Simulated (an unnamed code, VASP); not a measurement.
# Two plane-wave programs on HfO2

File POSCAR:

```
HfO2
1.0
    3.5766926651      0.0000000000      0.0000000000
    0.0000000000      3.5766926651      0.0000000000
    0.0000000000      0.0000000000      5.0981799188
Hf O
2 4
Direct
    0.5000000000      0.5000000000      0.5000000000
    0.0000000000      0.0000000000      0.0000000000
    0.0000000000      0.5000000000      0.7025603724
    0.5000000000      0.0000000000      0.7974396276
    0.5000000000      0.0000000000      0.2974396276
    0.0000000000      0.5000000000      0.2025603724
```

File INCAR.step1:

```
SYSTEM = HfO2
ALGO = Normal
EDIFF = 1E-5
ENCUT = 520
GGA = PE
ISIF = 2
ISMEAR = 0
KPAR = 2
LASPH = .TRUE.
LCHARG = .FALSE.
LREAL = .FALSE.
LWAVE = .TRUE.
NBANDS = 31
NELM = 80
PREC = Accurate
SIGMA = 0.01
```

The input INCAR.step2:

```
SYSTEM = HfO2
ALGO = Normal
EDIFF = 1E-6
ENCUT = 520
GGA = PE
HFSCREEN = 0.2079
ISIF = 2
ISMEAR = 0
ISTART = 1
KPAR = 2
LASPH = .TRUE.
LCHARG = .FALSE.
LHFCALC = .TRUE.
LREAL = .FALSE.
LWAVE = .FALSE.
NBANDS = 31
NELM = 80
PREC = Accurate
PRECFOCK = Fast
SIGMA = 0.01
```

Contents of KPOINTS:

```
k-points
0
G
  4 4 4
  0 0 0
```

Input for the unnamed code:

```yaml
crystal:
  lattice:
    - [3.5766926651, 0.0, 0.0]
    - [0.0, 3.5766926651, 0.0]
    - [0.0, 0.0, 5.0981799188]
  atoms:
    - { symbol: Hf, position: [0.5, 0.5, 0.5] }
    - { symbol: Hf, position: [0.0, 0.0, 0.0] }
    - { symbol: O, position: [0.0, 0.5, 0.7025603724] }
    - { symbol: O, position: [0.5, 0.0, 0.7974396276] }
    - { symbol: O, position: [0.5, 0.0, 0.2974396276] }
    - { symbol: O, position: [0.0, 0.5, 0.2025603724] }
kpoints:
  mp_grid: { grid: [4, 4, 4] }
  band_path:
    path:
      - [0.0, 0.0, 0.0]
      - [0.0, 0.5, 0.0]
      - [0.5, 0.5, 0.0]
      - [0.0, 0.0, 0.5]
      - [0.0, 0.5, 0.5]
      - [0.5, 0.5, 0.5]
      - [0.192708, 0.192708, 0.0]
    npoints: 1
hamiltonian:
  xc: hse06
scf:
  occupations: { method: fixed }
  n_extra_bands: 5
output:
  forces: true
  stress: true
  eigenvalues: true
```

Change from the starting cell: uniaxial_z strain -2.0%.

Alike in both runs: task single point; functional HSE06; k mesh 4 × 4 × 4; no spin polarisation.

|  | VASP | unnamed code |
| --- | --- | --- |
| version | VASP 6.6.1 | unnamed code |
| potentials or method | VASP PAW PBE potentials, release 64 (Hf_pv, O) | plane waves, PAW |
| plane-wave cutoff (eV) | 520 | 420 |
| occupations | gaussian, width 0.01 eV | fixed |
| valence electrons in the cell | 44 | 76 |

|  | VASP | unnamed code | unnamed code less VASP |
| --- | --- | --- | --- |
| gap on the k mesh at the Fermi level (eV) | 6.21 | 6.30 | +0.096 |
| pressure (GPa) | -1.5 | 3.2 | +4.72 |
| traceless stress, the component that is largest in VASP (GPa) | 3.78 | 3.45 | -0.329 |
| rms of the force components (eV/Å) | 0.016 | 0.023 | +0.0070 |

Atom by atom the forces differ by 0.040 eV/Å (rms over components). One of these differences is far larger than is usual between the two programs; its cause wasn't traced. VASP's potentials hold 44 valence electrons a cell and the unnamed code's 76, so a difference there can come from the potentials and not from the codes. The unnamed code's warnings: stress exchange threshold loose, stress scf threshold loose.

The k mesh is coarse, so the values compare programs but aren't converged. Neither program's run includes spin-orbit coupling.

How long it took:

- unnamed code: 42 s of wall time on 1 NVIDIA H100 GPU, with 2 threads of an AMD EPYC 7R13 (Zen 3).

Each time is that of a single run on a host shared with other jobs, which can slow it. A time includes anything else that the run computed. The unnamed code was a development build.
